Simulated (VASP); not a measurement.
# K (Fm-3m) in VASP: a series of runs

The runs below take K through single point, with r2SCAN.

Everything below comes from runs of VASP 6.6.1. Logs are shortened: lines on timing, memory, paths and dates and some standing lists are left out, and cuts for length are marked.

### Step 1. The cell of the first run

It takes space group Fm-3m (No. 225, cubic). Conventional cell: a = 4.437 Å, b = 4.437 Å, c = 4.437 Å, α = 90.00°, β = 90.00°, γ = 90.00°. Within 4.1 Å of K (site symmetry m-3m) lie 12 K at 3.14 Å.

This isn't the form of K at room conditions, which is bcc.

### Step 2. Single point, r2SCAN

File POSCAR:

```
K
1.0
    0.0000000000      2.2183884095      2.2183884095
    2.2183884095      0.0000000000      2.2183884095
    2.2183884095      2.2183884095      0.0000000000
K
1
Direct
    0.0000000000      0.0000000000      0.0000000000
```

File INCAR.step1:

```
SYSTEM = K
PREC     = Accurate       ! precision mode
ENCUT    = 550            ! plane-wave cutoff, eV
ISMEAR   = 0              ! smearing method
SIGMA    = 0.05           ! smearing width, eV
LREAL    = .False.        ! projectors in reciprocal space
LASPH    = .True.         ! aspherical terms in the spheres
NELM     = 120            ! most SCF steps
NBANDS   = 10             ! bands
GGA      = PE             ! functional
ALGO     = Normal         ! electronic algorithm
EDIFF    = 1E-5           ! SCF threshold, eV
LWAVE    = .True.         ! write WAVECAR
LCHARG   = .False.        ! write CHGCAR
GGA_COMPAT= .False.
```

File INCAR.step2:

```
SYSTEM = K
PREC     = Accurate       ! precision mode
ENCUT    = 550            ! plane-wave cutoff, eV
EDIFF    = 1E-6           ! SCF threshold, eV
ISMEAR   = 0              ! smearing method
SIGMA    = 0.05           ! smearing width, eV
LREAL    = .False.        ! projectors in reciprocal space
LASPH    = .True.         ! aspherical terms in the spheres
NELM     = 120            ! most SCF steps
ALGO     = Normal         ! electronic algorithm
ISIF     = 2              ! what is computed and relaxed
LWAVE    = .False.        ! write WAVECAR
LCHARG   = .False.        ! write CHGCAR
METAGGA  = R2SCAN         ! meta-GGA
LMIXTAU  = .True.       
NBANDS   = 10             ! bands
ISTART   = 1            
GGA_COMPAT= .False.
```

File KPOINTS:

```
Automatic mesh
0
Gamma
  9 9 9
  0 0 0
```

Potentials or basis: VASP PAW PBE potentials, release 64 (K_sv).

On the command line:

```console
> cat potpaw_PBE.64/K_sv/POTCAR > POTCAR
> cp INCAR.step1 INCAR
> mpirun -np 1 vasp_std > vasp.out
> cp INCAR.step2 INCAR
> mpirun -np 1 vasp_std > vasp.out
```

OUTCAR:

```text
SYSTEM = K
   PREC = Accurate
   ENCUT = 550
   EDIFF = 1E-6
   ISMEAR = 0
   LREAL = .False.
   LASPH = .True.
   NELM = 120
   ISIF = 2
   METAGGA = R2SCAN
   ISTART = 1

 ion  position               nearest neighbor table
   1  0.000  0.000  0.000-

  LATTYP: Found a face centered cubic cell.
 ALAT       =     4.4367768190

  Lattice vectors:

 A1 = (   0.0000000000,   2.2183884095,   2.2183884095)
 A2 = (   2.2183884095,   0.0000000000,   2.2183884095)
 A3 = (   2.2183884095,   2.2183884095,   0.0000000000)

Analysis of symmetry for initial positions (statically):
=====================================================================
 Subroutine PRICEL returns:
 Original cell was already a primitive cell.

 Routine SETGRP: Setting up the symmetry group for a
 face centered cubic supercell.

 Subroutine GETGRP returns: Found 48 space group operations
 (whereof 48 operations were pure point group operations)
 out of a pool of 48 trial point group operations.

The static configuration has the point symmetry O_h .

Analysis of symmetry for dynamics (positions and initial velocities):
=====================================================================
 Subroutine PRICEL returns:
 Original cell was already a primitive cell.

 Routine SETGRP: Setting up the symmetry group for a
 face centered cubic supercell.

 Subroutine GETGRP returns: Found 48 space group operations
 (whereof 48 operations were pure point group operations)
 out of a pool of 48 trial point group operations.

The dynamic configuration has the point symmetry O_h .

 Subroutine INISYM returns: Found 48 space group operations
 (whereof 48 operations are pure point group operations),
 and found     1 'primitive' translations

----------------------------------------------------------------------------------------

                                     Primitive cell

  volume of cell :      21.8345

  direct lattice vectors                    reciprocal lattice vectors
     0.000000000  2.218388410  2.218388410    -0.225388844  0.225388844  0.225388844
     2.218388410  0.000000000  2.218388410     0.225388844 -0.225388844  0.225388844
     2.218388410  2.218388410  0.000000000     0.225388844  0.225388844 -0.225388844

  length of vectors
     3.137274975  3.137274975  3.137274975     0.390384930  0.390384930  0.390384930

  position of ions in fractional coordinates (direct lattice)
     0.000000000  0.000000000  0.000000000

  ion indices of the primitive-cell ions
   primitive index   ion index
                 1           1

----------------------------------------------------------------------------------------

 KPOINTS: Automatic mesh

Automatic generation of k-mesh.
 Grid dimensions read from file:
 generate k-points for:    9    9    9

 Generating k-lattice:

  Cartesian coordinates                     Fractional coordinates (reciprocal lattice)
    -0.025043205  0.025043205  0.025043205     0.111111111  0.000000000  0.000000000
     0.025043205 -0.025043205  0.025043205     0.000000000  0.111111111  0.000000000
     0.025043205  0.025043205 -0.025043205     0.000000000  0.000000000  0.111111111

  Length of vectors
     0.043376103  0.043376103  0.043376103

  Shift w.r.t. Gamma in fractional coordinates (k-lattice)
     0.000000000  0.000000000  0.000000000

 Subroutine IBZKPT returns following result:
 ===========================================

 Found     35 irreducible k-points:

 Following reciprocal coordinates:
            Coordinates               Weight
  0.000000  0.000000  0.000000      1.000000
  0.111111  0.000000  0.000000      8.000000
  0.222222  0.000000  0.000000      8.000000
  0.333333  0.000000  0.000000      8.000000
  0.444444  0.000000  0.000000      8.000000
  0.111111  0.111111  0.000000      6.000000
[... 16 lines left out ...]
 -0.333333  0.333333  0.000000     12.000000
  0.444444  0.444444  0.000000      6.000000
 [... further k-points ...]
   k-points           NKPTS =     35   k-points in BZ     NKDIM =     35   number of bands    NBANDS=     10
   number of dos      NEDOS =    301   number of ions     NIONS =      1
   total plane-waves  NPLWV =  13824
   dimension x,y,z NGX =    24 NGY =   24 NGZ =   24
   dimension x,y,z NGXF=    48 NGYF=   48 NGZF=   48
   ions per type =               1
   NGX,Y,Z   is equivalent  to a cutoff of  12.72, 12.72, 12.72 a.u.
   NGXF,Y,Z  is equivalent  to a cutoff of  25.44, 25.44, 25.44 a.u.
 SYSTEM =  K
   PREC   = accura    normal or accurate (medium, high low for compatibility)
   ISTART =      1    job   : 0-new  1-cont  2-samecut
   ICHARG =      0    charge: 1-file 2-atom 10-const
   ISPIN  =      1    spin polarized calculation?
   LNONCOLLINEAR =      F non collinear calculations
   LSORBIT =      F    spin-orbit coupling
   LASPH  =      T    aspherical Exc in radial PAW
   ENCUT  =  550.0 eV  40.42 Ry    6.36 a.u.   6.00  6.00  6.00*2*pi/ulx,y,z
   NELM   =    120;   NELMIN=  2; NELMDL=  0     # of ELM steps
   EDIFF  = 0.1E-05   stopping-criterion for ELM
   LREAL  =      F    real-space projection
   EDIFFG = 0.1E-04   stopping-criterion for IOM
   NSW    =      0    number of steps for IOM
   IBRION =     -1    ionic relax: 0-MD 1-quasi-New 2-CG
   NFREE  =      0    steps in history (QN), initial steepest desc. (CG)
   ISIF   =      2    stress and relaxation
   ISYM   =      2    0-nonsym 1-usesym 2-fastsym
   POTIM  = 0.5000    time-step for ionic-motion
   TEBEG  =    0.0;   TEEND  =   0.0 temperature during run
   PSTRESS=    0.0 pullay stress
   NELECT =       9.0000    total number of electrons
   NUPDOWN=      -1.0000    fix difference up-down
   EMIN   =  10.00;   EMAX   =-10.00  energy-range for DOS
   EFERMI =   0.00;   METHOD = LEGACY
   ISMEAR =     0;   SIGMA  =   0.05  broadening in eV -4-tet -1-fermi 0-gaus
   EFERMI_NEDOS =   21; number of points for ismear=-14 and -15
   IALGO  =     38    algorithm
   IMIX   =      4    mixing-type and parameters
     AMIX     =   0.40;   BMIX     =  1.00
     AMIX_MAG =   1.60;   BMIX_MAG =  1.00
  volume/ion in A,a.u.               =      21.83       147.35
  Fermi-wavevector in a.u.,A,eV,Ry     =   1.218358  2.302362 20.196421  1.484395
  Thomas-Fermi vector in A             =   2.353647
   LORBIT       =      0    0 simple, 1 ext, 2 COOP (PROOUT), +10 PAW based schemes
   METAGGA = R2SCAN    functional components
   LHFCALC =     F    Hartree Fock is set to
   AEXX    =    0.0000 exact exchange contribution
   IVDW    =     0    specifies the selected vdW correction
   LEPSILON=     F    determine dielectric tensor
   LRPA    =     F    only Hartree local field effects (RPA)
 non-spin polarized calculation
 Gauss-broadening in eV      SIGMA  =   0.05
  energy-cutoff  :      550.00
  volume of cell :       21.83
 maximum number of plane-waves:       650
   NGX = 11   NGY = 11   NGZ = 11

 number of electron       8.9999999 magnetization

 Free energy of the ion-electron system (eV)
  ---------------------------------------------------
  ext. energy  EPLUGINS =         0.00000000
  ---------------------------------------------------
  free energy    TOTEN  =        -3.68128192 eV

  energy without entropy =       -3.67857720  energy(sigma->0) =       -3.67992956

 E-fermi :   5.2959     XC(G=0): -10.1263

 val. band max:        5.2444273789   @ k =  -0.3333   0.1111   0.0000
 cond. band min:       5.3029707418   @ k =   0.4444   0.1111   0.0000
 fundamental gap:      0.0585433629
 Fermi energy:         5.2959196730

 k-point     1 :       0.0000    0.0000    0.0000
  band No.  band energies     occupation
      1     -29.6816      2.00000
      2     -11.1672      2.00000
      3     -11.1672      2.00000
      4     -11.1672      2.00000
      5       1.9668      2.00000
      6       9.7371      0.00000
      7       9.7371      0.00000
      8       9.7371      0.00000
      9      12.6987      0.00000
     10      12.6987      0.00000

 k-point     2 :       0.1111    0.0000    0.0000
  band No.  band energies     occupation
      1     -29.6277      2.00000
      2     -11.4669      2.00000
      3     -11.1968      2.00000
      4     -11.1968      2.00000
      5       2.4487      2.00000
      6       9.2386      0.00000
      7       9.9321      0.00000
      8       9.9321      0.00000
      9      12.4268      0.00000
     10      12.4268      0.00000

 k-point     3 :       0.2222    0.0000    0.0000
  band No.  band energies     occupation
      1     -29.4878      2.00000
      2     -12.1720      2.00000
      3     -11.2706      2.00000
      4     -11.2706      2.00000
      5       3.6037      2.00000
      6       8.4067      0.00000
      7      10.0786      0.00000
      8      10.0786      0.00000
      9      12.3899      0.00000
     10      12.3899      0.00000

 k-point     4 :       0.3333    0.0000    0.0000
  band No.  band energies     occupation
      1     -29.3221      2.00000
      2     -12.9042      2.00000
      3     -11.3523      2.00000
      4     -11.3523      2.00000
      5       4.6556      2.00000
      6       8.1484      0.00000
      7       9.6820      0.00000
      8       9.6820      0.00000
      9      13.4123      0.00000
     10      13.4123      0.00000
[... 222 lines left out ...]
 k-point    22 :      -0.4444    0.3333    0.0000
  band No.  band energies     occupation
      1     -29.0615      2.00000
      2     -12.9442      2.00000
      3     -12.2787      2.00000
      4     -11.7525      2.00000
      5       4.8914      2.00000
      6       6.6309      0.00000
      7       9.5922      0.00000
      8      12.2714      0.00000
      9      14.7978      0.00000
     10      16.1821      0.00000

 k-point    23 :      -0.3333    0.3333    0.0000
  band No.  band energies     occupation
      1     -29.0766      2.00000
      2     -12.6868      2.00000
      3     -12.6204      2.00000
      4     -11.6331      2.00000
      5       5.7312      0.00000
      6       6.9995      0.00000
      7       8.7866      0.00000
      8      11.4704      0.00000
      9      13.7295      0.00000
     10      15.9505      0.00000

 k-point    24 :       0.4444    0.4444    0.0000
  band No.  band energies     occupation
      1     -29.0606      2.00000
      2     -13.1310      2.00000
      3     -11.8788      2.00000
      4     -11.8788      2.00000
      5       3.9379      2.00000
      6       5.8376      0.00000
      7      11.2448      0.00000
      8      14.7497      0.00000
      9      14.8646      0.00000
     10      14.8646      0.00000

 [... further k-points ...]

------------------------ aborting loop because EDIFF is reached ----------------------------------------

  FORCE on cell =-STRESS in cart. coord.  units (eV):
  Direction    XX          YY          ZZ          XY          YZ          ZX
  --------------------------------------------------------------------------------------
  -------------------------------------------------------------------------------------
  Total        4.1110396      4.1110396      4.1110396      0.0000000      0.0000000      0.0000000
  in kB      301.6612226    301.6612226    301.6612226      0.0000000      0.0000000      0.0000000
  external PRESSURE =     301.6612226 kB  Pullay stress =       0.0000000 kB

 VOLUME and BASIS-vectors are now :
 -----------------------------------------------------------------------------
  energy-cutoff  :      550.00
  volume of cell :       21.83
      direct lattice vectors                 reciprocal lattice vectors
     0.000000000  2.218388410  2.218388410    -0.225388844  0.225388844  0.225388844
     2.218388410  0.000000000  2.218388410     0.225388844 -0.225388844  0.225388844
     2.218388410  2.218388410  0.000000000     0.225388844  0.225388844 -0.225388844

 POSITION                                       TOTAL-FORCE (eV/Angst)
 -----------------------------------------------------------------------------------
      0.00000      0.00000      0.00000         0.000000      0.000000      0.000000
 -----------------------------------------------------------------------------------
    total drift:                                0.000000      0.000000     -0.000000

  FREE ENERGIE OF THE ION-ELECTRON SYSTEM (eV)
  ---------------------------------------------------
  free  energy   TOTEN  =        -3.6812819212 eV

  energy  without entropy=       -3.6785771998  energy(sigma->0) =       -3.67992956
```

It took 24 s on 1 thread of Intel Xeon 8481C, shared host; peak memory 0.14 GiB.

Results:

```yaml
Free_energy: -3.6813 eV
Pressure: 30.2 GPa
Band_gap_on_the_k_mesh: zero (an odd number of electrons rules out a gap without spin polarisation)
```

Caveat: the cell stands under pressure; the PAW data sets were made with another functional, which shifts forces and pressure a little.

(Continued in part 2 of 2.)

The gap in the log of VASP goes by the Fermi energy; the results here count the filled bands.